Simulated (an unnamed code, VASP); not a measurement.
ZrSi2 in VASP and in the unnamed code

INCAR

```
SYSTEM = ZrSi2
PREC     = Accurate       ! precision mode
ENCUT    = 520            ! plane-wave cutoff, eV
EDIFF    = 1E-6           ! SCF threshold, eV
ISMEAR   = 0              ! smearing method
SIGMA    = 0.05           ! smearing width, eV
LREAL    = .False.        ! projectors in reciprocal space
LASPH    = .True.         ! aspherical terms in the spheres
NELM     = 60             ! most SCF steps
ALGO     = Normal         ! electronic algorithm
ISIF     = 2              ! what is computed and relaxed
LWAVE    = .False.        ! write WAVECAR
LCHARG   = .True.         ! write CHGCAR
GGA      = PE             ! functional
LELF     = .True.         ! ELF
LVHAR    = .True.       
NBANDS   = 17             ! bands
```

Contents of KPOINTS:

```
Automatic mesh
0
Gamma
  14 14 14
  0 0 0
```

The input POSCAR:

```
ZrSi2
1.0
   -1.6192010073      1.6192010073      4.5852081499
    1.6192010073     -1.6192010073      4.5852081499
    1.6685167741      1.6685167741     -4.5852081499
Zr Si
1 2
Direct
    0.0000000000      0.0000000000      0.0000000000
    0.3100427431      0.3100427431      0.0000000000
    0.6899572569      0.6899572569      0.0000000000
```

Input for the unnamed code:

```yaml
crystal:
  lattice:
    - [-1.6192010073, 1.6192010073, 4.5852081499]
    - [1.6192010073, -1.6192010073, 4.5852081499]
    - [1.6685167741, 1.6685167741, -4.5852081499]
  atoms:
    - { symbol: Zr, position: [0.0, 0.0, 0.0] }
    - { symbol: Si, position: [0.3100427431, 0.3100427431, 0.0] }
    - { symbol: Si, position: [0.6899572569, 0.6899572569, 0.0] }
basis:
  ecutwfc: 420
  ecutrho_ratio: 4
kpoints:
  mp_grid: { grid: [14, 14, 14] }
hamiltonian:
  xc: pbe
scf:
  occupations: { method: gaussian, width: 0.05 }
output:
  forces: true
  stress: true
  eigenvalues: true
```

Change from the starting cell: strain e6 = +0.03, atoms carried along.

Alike in both runs: task single point; functional PBE; k mesh 14 × 14 × 14; occupations gaussian, width 0.05 eV; no spin polarisation.

|  | VASP | unnamed code |
| --- | --- | --- |
| version | VASP 6.6.1 | unnamed code |
| potentials or method | VASP PAW PBE potentials, release 64 (Zr_sv, Si) | scalar-relativistic, plane waves, PAW |
| plane-wave cutoff (eV) | 520 | 420 |
| valence electrons in the cell | 20 | 20 |

The unnamed code gave:

```
gap on the k mesh at the Fermi level (eV)                     : none
pressure (GPa)                                                : 0.1
traceless stress, the component that is largest in VASP (GPa) : -0.37
rms of the force components (eV/Å)                            : 0.004
```

Question: What did VASP give for the same quantities?

Answer: gap on the k mesh at the Fermi level (eV): none; pressure (GPa): 0.1; traceless stress, the component that is largest in VASP (GPa): -0.37; rms of the force components (eV/Å): 0.003.

Atom by atom the forces differ by 0.002 eV/Å (rms over components). A gap of «none» marks a metal or a gap that the smearing closes. With one functional, cell and mesh, what is left measures potentials, basis and numerics.

How long it took:

- unnamed code: 8.2 s of wall time on 2 threads of an Arm Neoverse V1, started by `dft run input.yaml --threads 2 --pin off --max-ram 2662MiB --backend cpu --events-out ev --progress --plain --runs-dir out`.

Each run was timed once on a host shared with other jobs, which can slow it. A run may also have computed things that aren't shown. The unnamed code was a development build. These times show the scale of the cost.
